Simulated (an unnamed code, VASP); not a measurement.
## SnSe in VASP and in the unnamed code

POSCAR

```
SnSe
1.0
    0.0000000000      3.0100000000      3.0100000000
    3.0100000000      0.0000000000      3.0100000000
    3.0100000000      3.0100000000      0.0000000000
Sn Se
1 1
Direct
    0.0000000000      0.0000000000      0.0000000000
    0.5000000000      0.5000000000      0.5000000000
```

File INCAR.step1:

```
SYSTEM = SnSe
PREC = Accurate
ENCUT = 440
EDIFF = 1E-5
ISMEAR = 0
SIGMA = 0.01
LREAL = .FALSE.
LASPH = .TRUE.
NELM = 200
ALGO = Normal
ISIF = 2
LWAVE = .TRUE.
LCHARG = .FALSE.
LNONCOLLINEAR = .TRUE.
MAGMOM = 0 0 0 0 0 0
LORBIT = 11
LSORBIT = .TRUE.
GGA_COMPAT = .FALSE.
LORBMOM = .TRUE.
NBANDS = 32
GGA = PE
```

Contents of INCAR.step2:

```
SYSTEM = SnSe
PREC = Accurate
ENCUT = 440
EDIFF = 1E-6
ISMEAR = 0
SIGMA = 0.01
LREAL = .FALSE.
LASPH = .TRUE.
NELM = 200
ALGO = Normal
ISIF = 2
LWAVE = .FALSE.
LCHARG = .FALSE.
LNONCOLLINEAR = .TRUE.
MAGMOM = 0 0 0 0 0 0
LORBIT = 11
LSORBIT = .TRUE.
GGA_COMPAT = .FALSE.
LORBMOM = .TRUE.
METAGGA = R2SCAN
LHFCALC = .TRUE.
AEXX = 0.1
LMIXTAU = .TRUE.
PRECFOCK = Normal
NBANDS = 32
ISTART = 1
```

The input KPOINTS:

```
Automatic mesh
0
G
  4 4 4
  0 0 0
```

File input.yaml:

```yaml
crystal:
  lattice:
    - [0.0, 3.01, 3.01]
    - [3.01, 0.0, 3.01]
    - [3.01, 3.01, 0.0]
  atoms:
    - { symbol: Sn, position: [0.0, 0.0, 0.0] }
    - { symbol: Se, position: [0.5, 0.5, 0.5] }
hamiltonian:
  xc: r2scanh
  pseudopotentials: { kind: paw_fr }
kpoints:
  mp_grid: { grid: [4, 4, 4] }
scf:
  occupations: { method: fixed }
  n_extra_bands: 6
output:
  forces: true
  stress: true
  eigenvalues: true
  dos: { projected: false, de: 0.05 }
magnetization:
  noncollinear: true
  spin_orbit: true
```

Alike in both runs: functional r2SCANh; k mesh 4 × 4 × 4; non-collinear spin, spin-orbit coupling.

|  | VASP | unnamed code |
| --- | --- | --- |
| version | VASP 6.6.1 | unnamed code |
| potentials or method | VASP PAW PBE potentials, release 64 (Sn_d, Se) | unnamed-code PAW |
| plane-wave cutoff (eV) | 440 | 500 |
| occupations | gaussian, width 0.01 eV | fixed |
| valence electrons in the cell | 20 | 30 |
| task | single point | density of states |

```tsv
	VASP	unnamed code	unnamed code less VASP
pressure (GPa)	-1.8	-1.8	+0.05
```

VASP's potentials were made for PBE, not for r2SCANh. VASP's potentials hold 20 valence electrons a cell and the unnamed code's 30, so a difference there can come from the potentials and not from the codes.

The k mesh is coarse, so the values compare programs but aren't converged.

How long it took:

|  | VASP | unnamed code |
| --- | --- | --- |
| wall time | not given | 154 s |
| run on | 1 core | 1 thread |
| processor | Intel Xeon Platinum 8259CL (Skylake/Cascade Lake) | Arm Neoverse V2 |
| launch command | `mpirun -np 1 vasp_ncl > vasp.out` | `dft run input.yaml --threads 1 --pin off --max-ram 2560MiB --backend cpu --events-out ev --progress --plain --runs-dir out` |

Each run was timed once on a shared host, so it is rough. A run may also have computed things that aren't shown. The unnamed code was a development build.
